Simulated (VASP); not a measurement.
Wanted: the native input for a VASP 6.6.1 run.

```yaml
Task: single point
Functional: PBE
Potentials_or_basis: VASP PAW PBE potentials, release 64 (Hf_pv, Sn_d, S)
Cutoff: 500 eV
k_mesh: 6 × 6 × 4
Occupations: tetrahedron
Spin: no spin polarisation
Dipole_correction: no
Further_INCAR_settings: ALGO = Normal; EDIFF = 1e-06; NBANDS = 62
```

The structure of HfSn3S8 lies in POSCAR:

```
HfSn3S8
1.0
    7.3967944453      0.0000000000      0.0000000000
   -3.6983972226      6.4058118962      0.0000000000
    0.0000000000      0.0000000000      6.9503556426
Hf Sn S
1 3 8
Direct
    0.0000000000      0.0000000000      0.0000000000
    0.5000000000      0.5000000000      0.0000000000
    0.5000000000      0.0000000000      0.0000000000
    0.0000000000      0.5000000000      0.0000000000
    0.6693012023      0.8346506011      0.2124579956
    0.6666666667      0.3333333333      0.2107949437
    0.1653493989      0.8346506011      0.2124579956
    0.1653493989      0.3306987977      0.2124579956
    0.8346506011      0.6693012023      0.7875420044
    0.8346506011      0.1653493989      0.7875420044
    0.3333333333      0.6666666667      0.7892050563
    0.3306987977      0.1653493989      0.7875420044
```

One way to write it, as run:

INCAR

```
SYSTEM = HfSn3S8
PREC     = Accurate       ! precision mode
ENCUT    = 500            ! plane-wave cutoff, eV
EDIFF    = 1E-6           ! SCF threshold, eV
ISMEAR   = -5             ! smearing method
SIGMA    = 0.05           ! smearing width, eV
LREAL    = .FALSE.        ! projectors in reciprocal space
LASPH    = .TRUE.         ! aspherical terms in the spheres
NELM     = 120            ! most SCF steps
ALGO     = Normal         ! electronic algorithm
ISIF     = 2              ! what is computed and relaxed
LWAVE    = .FALSE.        ! write WAVECAR
LCHARG   = .TRUE.         ! write CHGCAR
GGA      = PE             ! functional
LELF     = .TRUE.         ! ELF
LVHAR    = .TRUE.       
NBANDS   = 62             ! bands
GGA_COMPAT= .FALSE.
```

KPOINTS

```
Automatic mesh
0
G
  6 6 4
  0 0 0
```

Potentials or basis: VASP PAW PBE potentials, release 64 (Hf_pv, Sn_d, S).

The run is started by

```console
$ cat potpaw_PBE.64/Hf_pv/POTCAR potpaw_PBE.64/Sn_d/POTCAR potpaw_PBE.64/S/POTCAR > POTCAR
$ mpirun -np 1 vasp_std > vasp.out
```

It gave:

* Pressure: -0.2 GPa
* Largest force: 0.040 eV/Å
* Band gap on the k mesh: 0.91 eV (least direct gap 0.97 eV)

Caveat: spin-orbit coupling is left out, which moves the levels of the heavy elements; this functional lacks dispersion, which binds layers or chains, so the pressure and a relaxed spacing across them are unreliable.

It took 11 min on 1 thread of Intel(R) Xeon(R) Platinum 8375C CPU @ 2.90GHz (Ice Lake), on a shared host, peak memory 0.64 GiB.
